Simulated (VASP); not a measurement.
# TbGa2O3 (C2/m) in VASP: single point with PBE

Aim: the single point of TbGa2O3 with PBE.

All numbers are computed with VASP 6.6.1; they aren't measurements. Logs are shortened: lines on timing, memory, paths and dates and some standing lists are left out, and cuts for length are marked.

### 1 The cell of the first run

It takes space group C2/m (No. 12, monoclinic). Conventional cell: a = 10.946 Å, b = 4.691 Å, c = 3.561 Å, α = 90.00°, β = 91.25°, γ = 90.00°. Tb (site symmetry 2/m) has 6 O at 2.33 to 2.35 Å within 3.1 Å. Within 3.2 Å of Ga (site symmetry m) lie 5 O at 2.26 to 2.48 Å and 2 Ga at 3.11 Å. Within 3.1 Å of O (site symmetry m) lie 3 Ga at 2.26 to 2.36 Å and 2 Tb at 2.33 Å and 1 O at 3.00 Å. Within 3.1 Å of O (site symmetry 2/m) lie 2 Tb at 2.35 Å and 4 Ga at 2.47 to 2.48 Å.

The cell was built from a structure type or drawn by symmetry, and may not be a known phase.

### 2 Single point, PBE

INCAR

```
SYSTEM = TbGa2O3
PREC = Accurate
ENCUT = 600
EDIFF = 1E-6
ISMEAR = 0
SIGMA = 0.1
LREAL = .FALSE.
LASPH = .TRUE.
NELM = 200
ALGO = Normal
ISIF = 2
LWAVE = .FALSE.
LCHARG = .TRUE.
GGA = PE
LELF = .TRUE.
LVHAR = .TRUE.
NBANDS = 36
GGA_COMPAT = .FALSE.
LMAXMIX = 6
```

KPOINTS

```
Automatic mesh
0
G
  4 4 6
  0 0 0
```

POSCAR

```
TbGa2O3
1.0
    5.4730302780     -2.3455655707      0.0000000000
    5.4730302780      2.3455655707      0.0000000000
   -0.0778964917      0.0000000000      3.5603259792
Tb Ga O
1 2 3
Direct
    0.0000000000      0.0000000000      0.0000000000
    0.6569292290      0.6569292290      0.5077515783
    0.3430707710      0.3430707710      0.4922484217
    0.8628879150      0.8628879150      0.4916628026
    0.5000000000      0.5000000000      0.0000000000
    0.1371120850      0.1371120850      0.5083371974
```

Potentials or basis: VASP PAW PBE potentials, release 64 (Tb_3, Ga_d, O), 4f in core.

The run is started by

```bash
$ cat potpaw_PBE.64/Tb_3/POTCAR potpaw_PBE.64/Ga_d/POTCAR potpaw_PBE.64/O/POTCAR > POTCAR
$ mpirun -np 1 vasp_std > vasp.out
```

OUTCAR:

```text
SYSTEM = TbGa2O3
   PREC = Accurate
   ENCUT = 600
   EDIFF = 1E-6
   ISMEAR = 0
   LREAL = .FALSE.
   LASPH = .TRUE.
   NELM = 200
   ISIF = 2
   GGA = PE

 ion  position               nearest neighbor table
   1  0.000  0.000  0.000-   6 2.33   4 2.33   6 2.33   4 2.33   5 2.35   5 2.35
   2  0.657  0.657  0.508-   4 2.26   6 2.36   6 2.36
   3  0.343  0.343  0.492-   6 2.26   4 2.36   4 2.36
   4  0.863  0.863  0.492-   2 2.26   1 2.33   1 2.33   3 2.36   3 2.36
   5  0.500  0.500  0.000-   1 2.35   1 2.35
   6  0.137  0.137  0.508-   3 2.26   1 2.33   1 2.33   2 2.36   2 2.36

  LATTYP: Found a base centered monoclinic cell.
 ALAT       =    10.9460605560
 B/A-ratio  =     0.4285679873
 C/A-ratio  =     0.3253387837
 COS(beta)  =    -0.0218737988

  Lattice vectors:

 A1 = (   5.4730302780,  -2.3455655707,   0.0000000000)
 A2 = (   5.4730302780,   2.3455655707,   0.0000000000)
 A3 = (  -0.0778964917,   0.0000000000,   3.5603259792)

Analysis of symmetry for initial positions (statically):
=====================================================================
 Subroutine PRICEL returns:
 Original cell was already a primitive cell.

 Routine SETGRP: Setting up the symmetry group for a
 base centered monoclinic supercell.

 Subroutine GETGRP returns: Found  4 space group operations
 (whereof  4 operations were pure point group operations)
 out of a pool of  4 trial point group operations.

The static configuration has the point symmetry C_2h.

Analysis of symmetry for dynamics (positions and initial velocities):
=====================================================================
 Subroutine PRICEL returns:
 Original cell was already a primitive cell.

 Routine SETGRP: Setting up the symmetry group for a
 base centered monoclinic supercell.

 Subroutine GETGRP returns: Found  4 space group operations
 (whereof  4 operations were pure point group operations)
 out of a pool of  4 trial point group operations.

The dynamic configuration has the point symmetry C_2h.

 Subroutine INISYM returns: Found  4 space group operations
 (whereof  4 operations are pure point group operations),
 and found     1 'primitive' translations

----------------------------------------------------------------------------------------

                                     Primitive cell

  volume of cell :      91.4103

  direct lattice vectors                    reciprocal lattice vectors
     5.473030278 -2.345565571  0.000000000     0.091357068 -0.213168204  0.001998804
     5.473030278  2.345565571  0.000000000     0.091357068  0.213168204  0.001998804
    -0.077896492  0.000000000  3.560325979     0.000000000  0.000000000  0.280873158

  length of vectors
     5.954472124  5.954472124  3.561178027     0.231928421  0.231928421  0.280873158

  position of ions in fractional coordinates (direct lattice)
     0.000000000  0.000000000  0.000000000
     0.656929229  0.656929229  0.507751578
     0.343070771  0.343070771  0.492248422
     0.862887915  0.862887915  0.491662803
     0.500000000  0.500000000  0.000000000
     0.137112085  0.137112085  0.508337197

  ion indices of the primitive-cell ions
   primitive index   ion index
                 1           1
                 2           2
                 3           3
                 4           4
                 5           5
                 6           6

----------------------------------------------------------------------------------------

 KPOINTS: Automatic mesh

Automatic generation of k-mesh.
 Grid dimensions read from file:
 generate k-points for:    4    4    6

 Generating k-lattice:

  Cartesian coordinates                     Fractional coordinates (reciprocal lattice)
     0.022839267 -0.053292051  0.000499701     0.250000000  0.000000000 -0.000000000
     0.022839267  0.053292051  0.000499701     0.000000000  0.250000000 -0.000000000
     0.000000000  0.000000000  0.046812193     0.000000000  0.000000000  0.166666667

  Length of vectors
     0.057982105  0.057982105  0.046812193

  Shift w.r.t. Gamma in fractional coordinates (k-lattice)
     0.000000000  0.000000000  0.000000000

 Subroutine IBZKPT returns following result:
 ===========================================

 Found     34 irreducible k-points:

 Following reciprocal coordinates:
            Coordinates               Weight
  0.000000  0.000000  0.000000      1.000000
  0.250000  0.000000  0.000000      4.000000
  0.500000  0.000000  0.000000      2.000000
  0.250000  0.250000  0.000000      2.000000
  0.500000  0.250000 -0.000000      4.000000
 -0.250000  0.250000  0.000000      2.000000
[... 16 lines left out ...]
  0.500000  0.250000  0.333333      4.000000
 -0.250000  0.250000  0.333333      4.000000
 [... further k-points ...]
   k-points           NKPTS =     34   k-points in BZ     NKDIM =     34   number of bands    NBANDS=     36
   number of dos      NEDOS =    301   number of ions     NIONS =      6
   total plane-waves  NPLWV =  64512
   dimension x,y,z NGX =    48 NGY =   48 NGZ =   28
   dimension x,y,z NGXF=    96 NGYF=   96 NGZF=   56
   ions per type =               1   2   3
   NGX,Y,Z   is equivalent  to a cutoff of  13.40, 13.40, 13.07 a.u.
   NGXF,Y,Z  is equivalent  to a cutoff of  26.80, 26.80, 26.14 a.u.
 SYSTEM =  TbGa2O3
   PREC   = accura    normal or accurate (medium, high low for compatibility)
   ISTART =      0    job   : 0-new  1-cont  2-samecut
   ICHARG =      2    charge: 1-file 2-atom 10-const
   ISPIN  =      1    spin polarized calculation?
   LNONCOLLINEAR =      F non collinear calculations
   LSORBIT =      F    spin-orbit coupling
   LASPH  =      T    aspherical Exc in radial PAW
   ENCUT  =  600.0 eV  44.10 Ry    6.64 a.u.  11.89 11.89  7.11*2*pi/ulx,y,z
   NELM   =    200;   NELMIN=  2; NELMDL= -5     # of ELM steps
   EDIFF  = 0.1E-05   stopping-criterion for ELM
   LREAL  =      F    real-space projection
   EDIFFG = 0.1E-04   stopping-criterion for IOM
   NSW    =      0    number of steps for IOM
   IBRION =     -1    ionic relax: 0-MD 1-quasi-New 2-CG
   NFREE  =      0    steps in history (QN), initial steepest desc. (CG)
   ISIF   =      2    stress and relaxation
   ISYM   =      2    0-nonsym 1-usesym 2-fastsym
   POTIM  = 0.5000    time-step for ionic-motion
   TEBEG  =    0.0;   TEEND  =   0.0 temperature during run
   PSTRESS=    0.0 pullay stress
   NELECT =      53.0000    total number of electrons
   NUPDOWN=      -1.0000    fix difference up-down
   EMIN   =  10.00;   EMAX   =-10.00  energy-range for DOS
   EFERMI =   0.00;   METHOD = LEGACY
   ISMEAR =     0;   SIGMA  =   0.10  broadening in eV -4-tet -1-fermi 0-gaus
   EFERMI_NEDOS =   21; number of points for ismear=-14 and -15
   IALGO  =     38    algorithm
   IMIX   =      4    mixing-type and parameters
     AMIX     =   0.40;   BMIX     =  1.00
     AMIX_MAG =   1.60;   BMIX_MAG =  1.00
  volume/ion in A,a.u.               =      15.24       102.81
  Fermi-wavevector in a.u.,A,eV,Ry     =   1.365112  2.579688 25.354888  1.863532
  Thomas-Fermi vector in A             =   2.491369
   LORBIT       =      0    0 simple, 1 ext, 2 COOP (PROOUT), +10 PAW based schemes
   GGA     = PE    functional components
   LHFCALC =     F    Hartree Fock is set to
   AEXX    =    0.0000 exact exchange contribution
   IVDW    =     0    specifies the selected vdW correction
   LEPSILON=     F    determine dielectric tensor
   LRPA    =     F    only Hartree local field effects (RPA)
 non-spin polarized calculation
 Gauss-broadening in eV      SIGMA  =   0.10
  energy-cutoff  :      600.00
  volume of cell :       91.41
 maximum number of plane-waves:      3069
   NGX = 23   NGY = 23   NGZ = 15

 number of electron      52.9999989 magnetization

 Free energy of the ion-electron system (eV)
  ---------------------------------------------------
  ext. energy  EPLUGINS =         0.00000000
  ---------------------------------------------------
  free energy    TOTEN  =       -35.65326343 eV

  energy without entropy =      -35.63942103  energy(sigma->0) =      -35.64634223

 E-fermi :   4.3901     XC(G=0): -10.5256

 val. band max:        4.3882539102   @ k =   0.2500   0.0000   0.1667
 cond. band min:       4.3910131663   @ k =  -0.2500   0.0000   0.1667
 fundamental gap:      0.0027592560
 Fermi energy:         4.3901052963

 k-point     1 :       0.0000    0.0000    0.0000
  band No.  band energies     occupation
      1     -18.3891      2.00000
      2     -18.0401      2.00000
      3     -17.7699      2.00000
      4     -14.4694      2.00000
      5     -13.9502      2.00000
      6     -13.3587      2.00000
[... 28 lines left out ...]
     35      10.9465      0.00000
     36      11.4027      0.00000

 k-point     2 :       0.2500    0.0000    0.0000
  band No.  band energies     occupation
      1     -18.3879      2.00000
      2     -18.2398      2.00000
      3     -17.7680      2.00000
      4     -14.3202      2.00000
      5     -13.5960      2.00000
      6     -13.3492      2.00000
[... 28 lines left out ...]
     35      10.7929      0.00000
     36      11.5481      0.00000

 k-point     3 :       0.5000    0.0000    0.0000
  band No.  band energies     occupation
      1     -18.4133      2.00000
      2     -18.3861      2.00000
      3     -17.7661      2.00000
      4     -14.2034      2.00000
      5     -13.3567      2.00000
      6     -13.1974      2.00000
[... 28 lines left out ...]
     35      11.1387      0.00000
     36      11.3986      0.00000

 k-point     4 :       0.2500    0.2500    0.0000
  band No.  band energies     occupation
      1     -18.3972      2.00000
      2     -18.0403      2.00000
      3     -17.7699      2.00000
      4     -14.3800      2.00000
      5     -13.9629      2.00000
      6     -13.4294      2.00000
[... 28 lines left out ...]
     35      10.9484      0.00000
     36      11.0985      0.00000

 k-point     5 :       0.5000    0.2500   -0.0000
  band No.  band energies     occupation
      1     -18.3959      2.00000
      2     -18.2397      2.00000
      3     -17.7680      2.00000
      4     -14.2177      2.00000
      5     -13.6132      2.00000
      6     -13.4295      2.00000
[... 655 lines left out ...]
 k-point    22 :       0.2500    0.2500    0.3333
  band No.  band energies     occupation
      1     -18.5167      2.00000
      2     -18.1059      2.00000
      3     -18.0010      2.00000
      4     -14.0036      2.00000
      5     -13.9462      2.00000
      6     -13.4796      2.00000
[... 28 lines left out ...]
     35      11.0043      0.00000
     36      11.2352      0.00000

 k-point    23 :       0.5000    0.2500    0.3333
  band No.  band energies     occupation
      1     -18.5088      2.00000
      2     -18.1923      2.00000
      3     -18.1042      2.00000
      4     -13.9721      2.00000
      5     -13.5566      2.00000
      6     -13.4059      2.00000
[... 28 lines left out ...]
     35      11.4290      0.00000
     36      11.6819      0.00000

 k-point    24 :      -0.2500    0.2500    0.3333
  band No.  band energies     occupation
      1     -18.5059      2.00000
      2     -18.3595      2.00000
      3     -18.0993      2.00000
      4     -13.8865      2.00000
      5     -13.4134      2.00000
      6     -13.1417      2.00000
[... 28 lines left out ...]
     35      10.8292      0.00000
     36      11.7650      0.00000

 [... further k-points ...]

------------------------ aborting loop because EDIFF is reached ----------------------------------------

  FORCE on cell =-STRESS in cart. coord.  units (eV):
  Direction    XX          YY          ZZ          XY          YZ          ZX
  --------------------------------------------------------------------------------------
  -------------------------------------------------------------------------------------
  Total        0.2491392      0.1530713      0.0229813      0.0000000      0.0000000      0.0281873
  in kB        4.3667409      2.6829287      0.4028004      0.0000000      0.0000000      0.4940470
  external PRESSURE =       2.4841567 kB  Pullay stress =       0.0000000 kB

 VOLUME and BASIS-vectors are now :
 -----------------------------------------------------------------------------
  energy-cutoff  :      600.00
  volume of cell :       91.41
      direct lattice vectors                 reciprocal lattice vectors
     5.473030278 -2.345565571  0.000000000     0.091357068 -0.213168204  0.001998804
     5.473030278  2.345565571  0.000000000     0.091357068  0.213168204  0.001998804
    -0.077896492  0.000000000  3.560325979     0.000000000  0.000000000  0.280873158

 POSITION                                       TOTAL-FORCE (eV/Angst)
 -----------------------------------------------------------------------------------
      0.00000      0.00000      0.00000         0.000000     -0.000000      0.000000
      7.15124      0.00000      1.80776         0.023573     -0.000000      0.000267
      3.71693      0.00000      1.75256        -0.023573     -0.000000     -0.000267
      9.40692      0.00000      1.75048        -0.011206     -0.000000      0.001516
      5.47303      0.00000      0.00000         0.000000      0.000000      0.000000
      1.46124      0.00000      1.80985         0.011206     -0.000000     -0.001516
 -----------------------------------------------------------------------------------
    total drift:                                0.000000     -0.000000     -0.000000

  FREE ENERGIE OF THE ION-ELECTRON SYSTEM (eV)
  ---------------------------------------------------
  free  energy   TOTEN  =       -35.6532634318 eV

  energy  without entropy=      -35.6394210329  energy(sigma->0) =      -35.64634223
```

Run time: 66 s. Hardware: 1 thread of Intel Xeon 6975P-C (Granite Rapids), shared host; peak memory 0.32 GiB.

Results:

```
Free energy            : -35.6533 eV
Pressure               : 0.2 GPa
Largest force          : 0.024 eV/Å
Band gap on the k mesh : zero (an odd number of electrons rules out a gap without spin polarisation)
```

Forces in eV/Å, atoms in the order of the input:
```
Tb   0.000  0.000  0.000
Ga   0.024  0.000  0.000
Ga  -0.024  0.000  0.000
O   -0.011  0.000  0.002
O    0.000  0.000  0.000
O    0.011  0.000 -0.002
```

Stress tensor (GPa, compression positive):
```
0.44 0.00 0.05
0.00 0.27 0.00
0.05 0.00 0.04
```

Caveat: the k points lie up to 0.36 Å⁻¹ apart, too coarse for converged energies and pressures of a metal; spin-orbit coupling is left out, which moves the levels of the heavy elements; the 4f electrons are frozen in the core, so they carry no moment and show no levels; an odd number of electrons without spin polarisation forces a metal; a magnetic or distorted state may lie lower; the run has no spin polarisation.
